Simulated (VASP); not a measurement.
# HgTe (R3m) in VASP: notebook

The runs below take HgTe through single point, with PBEsol.

Everything below comes from runs of VASP 6.6.1. Logs are shortened: lines on timing, memory, paths and dates and some standing lists are left out, and cuts for length are marked.

## (1) The cell of the first run

Symmetry: R3m, No. 160, trigonal system. The conventional cell has a = 4.559 Å, b = 4.559 Å, c = 11.167 Å, α = 90.00°, β = 90.00°, γ = 120.00°. Hg (site symmetry 3m) has 4 Te at 2.76 to 2.89 Å within 3.6 Å. Within 3.6 Å of Te (site symmetry 3m) lie 4 Hg at 2.76 to 2.89 Å.

## (2) Single point, PBEsol

File INCAR:

```
  ALGO = Normal
  EDIFF = 1E-6
  ENCUT = 520
  GGA = PS
  ISIF = 2
  ISMEAR = 0
  LASPH = T
  LCHARG = F
  LREAL = F
  LWAVE = F
  NBANDS = 16
  NELM = 100
  PREC = Accurate
  SIGMA = 0.15
```

File KPOINTS:

```
k-points
0
Gamma
  14 14 14
```

File POSCAR:

```
HgTe
1.0
    0.0000000000      3.2235000000      3.2235000000
    3.2235000000      0.0000000000      3.2235000000
    3.2235000000      3.2235000000      0.0000000000
Hg Te
1 1
Direct
    0.0089553322      0.0089553322      0.0089553322
    0.7500000000      0.7500000000      0.7500000000
```

Potentials or basis: VASP PAW PBE potentials, release 64 (Hg, Te).

Command:

```bash
> cat potpaw_PBE.64/Hg/POTCAR potpaw_PBE.64/Te/POTCAR > POTCAR
> mpirun -np 1 vasp_std > vasp.out
```

OUTCAR:

```text
EDIFF = 1E-6
   ENCUT = 520
   GGA = PS
   ISIF = 2
   ISMEAR = 0
   LASPH = T
   LREAL = F
   NELM = 100
   PREC = Accurate

 ion  position               nearest neighbor table
   1  0.009  0.009  0.009-   2 2.76   2 2.76   2 2.76   2 2.89
   2  0.750  0.750  0.750-   1 2.76   1 2.76   1 2.76   1 2.89

  LATTYP: Found a face centered cubic cell.
 ALAT       =     6.4470000000

  Lattice vectors:

 A1 = (   0.0000000000,   3.2235000000,   3.2235000000)
 A2 = (   3.2235000000,   0.0000000000,   3.2235000000)
 A3 = (   3.2235000000,   3.2235000000,   0.0000000000)

Analysis of symmetry for initial positions (statically):
=====================================================================
 Subroutine PRICEL returns:
 Original cell was already a primitive cell.

 Routine SETGRP: Setting up the symmetry group for a
 face centered cubic supercell.

 Subroutine GETGRP returns: Found  6 space group operations
 (whereof  6 operations were pure point group operations)
 out of a pool of 48 trial point group operations.

The static configuration has the point symmetry C_3v.

Analysis of symmetry for dynamics (positions and initial velocities):
=====================================================================
 Subroutine PRICEL returns:
 Original cell was already a primitive cell.

 Routine SETGRP: Setting up the symmetry group for a
 face centered cubic supercell.

 Subroutine GETGRP returns: Found  6 space group operations
 (whereof  6 operations were pure point group operations)
 out of a pool of 48 trial point group operations.

The dynamic configuration has the point symmetry C_3v.

 Subroutine INISYM returns: Found  6 space group operations
 (whereof  6 operations are pure point group operations),
 and found     1 'primitive' translations

----------------------------------------------------------------------------------------

                                     Primitive cell

  volume of cell :      66.9905

  direct lattice vectors                    reciprocal lattice vectors
     0.000000000  3.223500000  3.223500000    -0.155110904  0.155110904  0.155110904
     3.223500000  0.000000000  3.223500000     0.155110904 -0.155110904  0.155110904
     3.223500000  3.223500000  0.000000000     0.155110904  0.155110904 -0.155110904

  length of vectors
     4.558717418  4.558717418  4.558717418     0.268659967  0.268659967  0.268659967

  position of ions in fractional coordinates (direct lattice)
     0.008955332  0.008955332  0.008955332
     0.750000000  0.750000000  0.750000000

  ion indices of the primitive-cell ions
   primitive index   ion index
                 1           1
                 2           2

----------------------------------------------------------------------------------------

 KPOINTS: k-points

Automatic generation of k-mesh.
 Grid dimensions read from file:
 generate k-points for:   14   14   14

 Generating k-lattice:

  Cartesian coordinates                     Fractional coordinates (reciprocal lattice)
    -0.011079350  0.011079350  0.011079350     0.071428571  0.000000000  0.000000000
     0.011079350 -0.011079350  0.011079350     0.000000000  0.071428571  0.000000000
     0.011079350  0.011079350 -0.011079350     0.000000000  0.000000000  0.071428571

  Length of vectors
     0.019189998  0.019189998  0.019189998

  Shift w.r.t. Gamma in fractional coordinates (k-lattice)
     0.000000000  0.000000000  0.000000000

 Subroutine IBZKPT returns following result:
 ===========================================

 Found    288 irreducible k-points:

 Following reciprocal coordinates:
            Coordinates               Weight
  0.000000  0.000000  0.000000      1.000000
  0.071429  0.000000  0.000000      6.000000
  0.071429  0.071429  0.071429      2.000000
  0.142857  0.000000  0.000000      6.000000
  0.142857  0.142857  0.142857      2.000000
  0.214286  0.000000  0.000000      6.000000
[... 16 lines left out ...]
  0.285714  0.071429  0.000000     12.000000
  0.071429  0.071429 -0.214286      6.000000
 [... further k-points ...]
   k-points           NKPTS =    288   k-points in BZ     NKDIM =    288   number of bands    NBANDS=     16
   number of dos      NEDOS =    301   number of ions     NIONS =      2
   total plane-waves  NPLWV =  46656
   dimension x,y,z NGX =    36 NGY =   36 NGZ =   36
   dimension x,y,z NGXF=    72 NGYF=   72 NGZF=   72
   ions per type =               1   1
   NGX,Y,Z   is equivalent  to a cutoff of  13.13, 13.13, 13.13 a.u.
   NGXF,Y,Z  is equivalent  to a cutoff of  26.26, 26.26, 26.26 a.u.
 SYSTEM =  unknown system
   PREC   = accura    normal or accurate (medium, high low for compatibility)
   ISTART =      0    job   : 0-new  1-cont  2-samecut
   ICHARG =      2    charge: 1-file 2-atom 10-const
   ISPIN  =      1    spin polarized calculation?
   LNONCOLLINEAR =      F non collinear calculations
   LSORBIT =      F    spin-orbit coupling
   LASPH  =      T    aspherical Exc in radial PAW
   ENCUT  =  520.0 eV  38.22 Ry    6.18 a.u.   8.48  8.48  8.48*2*pi/ulx,y,z
   NELM   =    100;   NELMIN=  2; NELMDL= -5     # of ELM steps
   EDIFF  = 0.1E-05   stopping-criterion for ELM
   LREAL  =      F    real-space projection
   EDIFFG = 0.1E-04   stopping-criterion for IOM
   NSW    =      0    number of steps for IOM
   IBRION =     -1    ionic relax: 0-MD 1-quasi-New 2-CG
   NFREE  =      0    steps in history (QN), initial steepest desc. (CG)
   ISIF   =      2    stress and relaxation
   ISYM   =      2    0-nonsym 1-usesym 2-fastsym
   POTIM  = 0.5000    time-step for ionic-motion
   TEBEG  =    0.0;   TEEND  =   0.0 temperature during run
   PSTRESS=    0.0 pullay stress
   NELECT =      18.0000    total number of electrons
   NUPDOWN=      -1.0000    fix difference up-down
   EMIN   =  10.00;   EMAX   =-10.00  energy-range for DOS
   EFERMI =   0.00;   METHOD = LEGACY
   ISMEAR =     0;   SIGMA  =   0.15  broadening in eV -4-tet -1-fermi 0-gaus
   EFERMI_NEDOS =   21; number of points for ismear=-14 and -15
   IALGO  =     38    algorithm
   IMIX   =      4    mixing-type and parameters
     AMIX     =   0.40;   BMIX     =  1.00
     AMIX_MAG =   1.60;   BMIX_MAG =  1.00
  volume/ion in A,a.u.               =      33.50       226.04
  Fermi-wavevector in a.u.,A,eV,Ry     =   1.056399  1.996305 15.183815  1.115979
  Thomas-Fermi vector in A             =   2.191633
   LORBIT       =      0    0 simple, 1 ext, 2 COOP (PROOUT), +10 PAW based schemes
   GGA     = PS    functional components
   LHFCALC =     F    Hartree Fock is set to
   AEXX    =    0.0000 exact exchange contribution
   IVDW    =     0    specifies the selected vdW correction
   LEPSILON=     F    determine dielectric tensor
   LRPA    =     F    only Hartree local field effects (RPA)
 non-spin polarized calculation
 Gauss-broadening in eV      SIGMA  =   0.15
  energy-cutoff  :      520.00
  volume of cell :       66.99
 maximum number of plane-waves:      1829
 NGX is ok and might be reduce to    36

 number of electron      18.0000000 magnetization

 Free energy of the ion-electron system (eV)
  ---------------------------------------------------
  ext. energy  EPLUGINS =         0.00000000
  ---------------------------------------------------
  free energy    TOTEN  =        -4.35059348 eV

  energy without entropy =       -4.35038492  energy(sigma->0) =       -4.35048920

 E-fermi :   3.1652     XC(G=0):  -8.9737

 val. band max:        3.0811381392   @ k =   0.0000   0.0000   0.0000
 cond. band min:       3.3631542237   @ k =   0.0714   0.0714   0.0714
 fundamental gap:      0.2820160845
 Fermi energy:         3.1651886751

 k-point     1 :       0.0000    0.0000    0.0000
  band No.  band energies     occupation
      1      -9.0573      2.00000
      2      -4.4232      2.00000
      3      -4.4232      2.00000
      4      -4.2611      2.00000
      5      -3.8197      2.00000
      6      -3.8197      2.00000
[... 8 lines left out ...]
     15      12.5213      0.00000
     16      12.5213      0.00000

 k-point     2 :       0.0714    0.0000    0.0000
  band No.  band energies     occupation
      1      -9.0302      2.00000
      2      -4.4162      2.00000
      3      -4.4137      2.00000
      4      -4.2541      2.00000
      5      -3.8215      2.00000
      6      -3.8204      2.00000
[... 8 lines left out ...]
     15      12.0140      0.00000
     16      12.0570      0.00000

 k-point     3 :       0.0714    0.0714    0.0714
  band No.  band energies     occupation
      1      -9.0327      2.00000
      2      -4.4177      2.00000
      3      -4.4177      2.00000
      4      -4.2520      2.00000
      5      -3.8197      2.00000
      6      -3.8197      2.00000
[... 8 lines left out ...]
     15      12.0672      0.00000
     16      12.0672      0.00000

 k-point     4 :       0.1429    0.0000    0.0000
  band No.  band energies     occupation
      1      -8.9527      2.00000
      2      -4.3909      2.00000
      3      -4.3869      2.00000
      4      -4.2341      2.00000
      5      -3.8259      2.00000
      6      -3.8211      2.00000
[... 8 lines left out ...]
     15      11.5986      0.00000
     16      11.6162      0.00000

 k-point     5 :       0.1429    0.1429    0.1429
  band No.  band energies     occupation
      1      -8.9626      2.00000
      2      -4.4026      2.00000
      3      -4.4026      2.00000
      4      -4.2200      2.00000
      5      -3.8186      2.00000
      6      -3.8186      2.00000
[... 8 lines left out ...]
     15      11.6501      0.00000
     16      11.6501      0.00000

 k-point     6 :       0.2143    0.0000    0.0000
  band No.  band energies     occupation
      1      -8.8369      2.00000
      2      -4.3487      2.00000
      3      -4.3373      2.00000
      4      -4.2023      2.00000
      5      -3.8305      2.00000
      6      -3.8186      2.00000
[... 8 lines left out ...]
     15      11.4151      0.00000
     16      11.4545      0.00000

 k-point     7 :       0.2143    0.2143    0.2143
  band No.  band energies     occupation
      1      -8.8583      2.00000
      2      -4.3822      2.00000
      3      -4.3822      2.00000
      4      -4.1516      2.00000
      5      -3.8148      2.00000
      6      -3.8148      2.00000
[... 8 lines left out ...]
     15      11.4867      0.00000
     16      11.4867      0.00000

 k-point     8 :       0.2857    0.0000    0.0000
  band No.  band energies     occupation
      1      -8.7026      2.00000
      2      -4.3076      2.00000
      3      -4.2605      2.00000
      4      -4.1406      2.00000
      5      -3.8326      2.00000
      6      -3.8100      2.00000
[... 8 lines left out ...]
     15      11.5258      0.00000
     16      11.6210      0.00000

 k-point     9 :       0.2857    0.2857    0.2857
  band No.  band energies     occupation
      1      -8.7383      2.00000
      2      -4.3620      2.00000
      3      -4.3620      2.00000
      4      -4.0287      2.00000
      5      -3.8071      2.00000
      6      -3.8071      2.00000
[... 8 lines left out ...]
     15      11.6352      0.00000
     16      11.6352      0.00000
[... 172 lines left out ...]
 k-point    19 :       0.1429    0.0714    0.1429
  band No.  band energies     occupation
      1      -8.9669      2.00000
      2      -4.4079      2.00000
      3      -4.3942      2.00000
      4      -4.2273      2.00000
      5      -3.8287      2.00000
      6      -3.8115      2.00000
[... 8 lines left out ...]
     15      11.0656      0.00000
     16      12.2438      0.00000

 k-point    20 :       0.2143    0.0714    0.0000
  band No.  band energies     occupation
      1      -8.8593      2.00000
      2      -4.3695      2.00000
      3      -4.3436      2.00000
      4      -4.2052      2.00000
      5      -3.8368      2.00000
      6      -3.8104      2.00000
[... 8 lines left out ...]
     15      11.2715      0.00000
     16      11.9529      0.00000

 k-point    21 :       0.0714    0.0714   -0.1429
  band No.  band energies     occupation
      1      -8.8553      2.00000
      2      -4.3548      2.00000
      3      -4.3443      2.00000
      4      -4.2105      2.00000
      5      -3.8345      2.00000
      6      -3.8190      2.00000
[... 8 lines left out ...]
     15      11.1966      0.00000
     16      11.9308      0.00000

 k-point    22 :       0.2143    0.1429    0.2143
  band No.  band energies     occupation
      1      -8.8738      2.00000
      2      -4.3901      2.00000
      3      -4.3735      2.00000
      4      -4.1738      2.00000
      5      -3.8280      2.00000
      6      -3.8054      2.00000
[... 8 lines left out ...]
     15      11.2310      0.00000
     16      11.9950      0.00000

 k-point    23 :       0.2857    0.0714    0.0000
  band No.  band energies     occupation
      1      -8.7310      2.00000
      2      -4.3253      2.00000
      3      -4.2757      2.00000
      4      -4.1600      2.00000
      5      -3.8382      2.00000
      6      -3.8026      2.00000
[... 8 lines left out ...]
     15      11.3750      0.00000
     16      12.0063      0.00000

 k-point    24 :       0.0714    0.0714   -0.2143
  band No.  band energies     occupation
      1      -8.7262      2.00000
      2      -4.3023      2.00000
      3      -4.2778      2.00000
      4      -4.1656      2.00000
      5      -3.8312      2.00000
      6      -3.8206      2.00000
[... 8 lines left out ...]
     15      11.3348      0.00000
     16      11.9389      0.00000

 [... further k-points ...]

------------------------ aborting loop because EDIFF is reached ----------------------------------------

  FORCE on cell =-STRESS in cart. coord.  units (eV):
  Direction    XX          YY          ZZ          XY          YZ          ZX
  --------------------------------------------------------------------------------------
  -------------------------------------------------------------------------------------
  Total        0.6649547      0.6649547      0.6649547     -0.2898760     -0.2898760     -0.2898760
  in kB       15.9033857     15.9033857     15.9033857     -6.9328192     -6.9328192     -6.9328192
  external PRESSURE =      15.9033857 kB  Pullay stress =       0.0000000 kB

 VOLUME and BASIS-vectors are now :
 -----------------------------------------------------------------------------
  energy-cutoff  :      520.00
  volume of cell :       66.99
      direct lattice vectors                 reciprocal lattice vectors
     0.000000000  3.223500000  3.223500000    -0.155110904  0.155110904  0.155110904
     3.223500000  0.000000000  3.223500000     0.155110904 -0.155110904  0.155110904
     3.223500000  3.223500000  0.000000000     0.155110904  0.155110904 -0.155110904

 POSITION                                       TOTAL-FORCE (eV/Angst)
 -----------------------------------------------------------------------------------
      0.05774      0.05774      0.05774        -0.184908     -0.184908     -0.184908
      4.83525      4.83525      4.83525         0.184908      0.184908      0.184908
 -----------------------------------------------------------------------------------
    total drift:                               -0.000009     -0.000009     -0.000009

  FREE ENERGIE OF THE ION-ELECTRON SYSTEM (eV)
  ---------------------------------------------------
  free  energy   TOTEN  =        -4.3505934825 eV

  energy  without entropy=       -4.3503849156  energy(sigma->0) =       -4.35048920
```

Run time: 3 min. Hardware: 1 thread of AMD EPYC 9R45 (Zen 5), shared host; peak memory 0.42 GiB.

What came out:

- Free energy: -4.3506 eV
- Pressure: 1.6 GPa
- Largest force: 0.320 eV/Å
- Band gap on the k mesh: 0.07 eV

Forces in eV/Å, atoms in the order of the input:
```
Hg  -0.185 -0.185 -0.185
Te   0.185  0.185  0.185
```

Stress tensor (GPa, compression positive):
```
 1.59 -0.69 -0.69
-0.69  1.59 -0.69
-0.69 -0.69  1.59
```

Levels at points of the mesh, in eV from the valence-band top:
```tsv
k point	band 5	band 6	band 7	band 8	band 9	band 10	band 11	band 12	band 13	band 14
(0.00, 0.00, 0.00)	-6.83	-6.83	-0.76	0.00	0.00	0.07	4.15	4.24	4.24	6.33
(0.50, 0.00, 0.00)	-6.80	-6.54	-5.64	-1.14	-0.88	0.75	4.79	5.26	6.79	7.80
(0.50, 0.50, 0.50)	-6.79	-6.45	-5.31	-0.91	-0.91	0.45	4.92	4.92	6.63	7.85
(0.50, 0.50, 0.00)	-6.76	-6.38	-5.48	-2.31	-2.28	1.84	2.40	8.16	8.81	8.96
```

Caveat: the cell differs from its parent crystal (all Hg atoms moved -0.100 Å, as atom 1 towards its neighbour atom 2 (Te) at 2.792 Å); the smearing spreads over this small gap; the PAW data sets were made with another functional, which shifts forces and pressure a little; spin-orbit coupling is left out, which moves the levels of the heavy elements. A k mesh can miss the band edges.

## (3) Single point, PBEsol

File INCAR:

```
SYSTEM = HgTe
PREC = Accurate
ENCUT = 520
EDIFF = 1E-6
ISMEAR = 0
SIGMA = 0.15
LREAL = .FALSE.
LASPH = .TRUE.
NELM = 60
ALGO = Normal
ISIF = 2
LWAVE = .FALSE.
LCHARG = .FALSE.
GGA = PS
NBANDS = 16
```

File KPOINTS:

```
regular mesh
0
G
  14 14 14
  0 0 0
```

Edit POSCAR of step 2 so:

```diff
@@ -8,3 +8,3 @@
 Direct
-    0.0089553322      0.0089553322      0.0089553322
+   -0.0067164992     -0.0067164992     -0.0067164992
     0.7500000000      0.7500000000      0.7500000000
```

Potentials or basis: VASP PAW PBE potentials, release 64 (Hg, Te).

Command:

```bash
> cat potpaw_PBE.64/Hg/POTCAR potpaw_PBE.64/Te/POTCAR > POTCAR
> mpirun -np 1 vasp_std > vasp.out
```

Run time: 2.9 min. Hardware: 1 thread of AMD EPYC 9R45 (Zen 5), shared host; peak memory 0.42 GiB.

The run converged. Its results:

```yaml
Free_energy: -4.3552 eV
Pressure: 1.5 GPa
Largest_force: 0.358 eV/Å
Band_gap_on_the_k_mesh: zero (filled and empty bands touch)
```

Forces on the atoms (eV/Å):
```
Hg   0.207  0.207  0.207
Te  -0.207 -0.207 -0.207
```

Stress tensor (GPa, compression positive):
```
1.54 0.72 0.72
0.72 1.54 0.72
0.72 0.72 1.54
```

Levels at points of the mesh, in eV from the Fermi level:
| k point | band 6 | band 7 | band 8 | band 9 | band 10 | band 11 | band 12 | band 13 |
| --- | --- | --- | --- | --- | --- | --- | --- | --- |
| (0.00, 0.00, 0.00) | -6.99 | -0.93 | -0.18 | -0.12 | -0.12 | 4.00 | 4.00 | 4.11 |
| (0.50, 0.00, 0.00) | -6.66 | -5.67 | -1.23 | -1.03 | 0.45 | 4.64 | 4.99 | 6.55 |
| (0.50, 0.50, 0.50) | -6.76 | -5.89 | -1.21 | -1.21 | 0.65 | 4.89 | 4.89 | 6.67 |
| (0.50, 0.50, 0.00) | -6.54 | -5.65 | -2.47 | -2.46 | 1.69 | 2.23 | 7.99 | 8.65 |

Caveat: the cell differs from its parent crystal (all Hg atoms moved +0.075 Å, as atom 1 towards its neighbour atom 2 (Te) at 2.792 Å); semilocal functionals underestimate gaps, and a narrow one can read as zero; the PAW data sets were made with another functional, which shifts forces and pressure a little; spin-orbit coupling is left out, which moves the levels of the heavy elements.

(Continued in part 2 of 2.)

The gap in the log of VASP goes by the Fermi energy; the results here count the filled bands.